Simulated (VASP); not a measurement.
Set up this calculation in VASP 6.6.1, as the native input.

| Property | Result |
| --- | --- |
| Task | single point |
| Functional | PBE |
| Dispersion | D3(BJ) |
| Potentials or basis | VASP PAW PBE potentials, release 64 (B, N) |
| Cutoff | 600 eV |
| k mesh | 12 × 12 × 4 |
| Occupations | gaussian, width 0.02 eV |
| Spin | no spin polarisation |
| Dipole correction | no |
| Further INCAR settings | ALGO = Normal; EDIFF = 1e-06; NBANDS = 16 |

The structure of BN lies in POSCAR:

```
BN
1.0
    2.5095854299      0.0000000000      0.0000000000
   -1.2547927150      2.1733647353      0.0000000000
    0.0000000000      0.0000000000      6.9954158265
B N
2 2
Direct
    0.3333333333      0.6666666667      0.2500000000
    0.6666666667      0.3333333333      0.7500000000
    0.3333333333      0.6666666667      0.7500000000
    0.6666666667      0.3333333333      0.2500000000
```

One way to write it, as run:

INCAR

```
PREC = Accurate ; ENCUT = 600
EDIFF = 1E-6 ; ISMEAR = 0
SIGMA = 0.02 ; LREAL = F
LASPH = T ; NELM = 120
ALGO = Normal ; ISIF = 2
LWAVE = F ; LCHARG = F
GGA = PE ; IVDW = 12
NBANDS = 16 ; GGA_COMPAT = F
```

KPOINTS

```
Automatic mesh
0
Gamma
  12 12 4
```

Potentials or basis: VASP PAW PBE potentials, release 64 (B, N).

Launch:

```sh
$ cat potpaw_PBE.64/B/POTCAR potpaw_PBE.64/N/POTCAR > POTCAR
$ mpirun -np 1 vasp_std > vasp.out
```

It gave:

```json
{
  "Pressure": "-1.3 GPa",
  "Band gap on the k mesh": "4.34 eV (least direct gap 4.64 eV)",
  "Dispersion energy per atom": "-0.132 eV"
}
```

It took 62 s on 1 thread of Intel Xeon 8481C, on a shared host, peak memory 0.18 GiB.
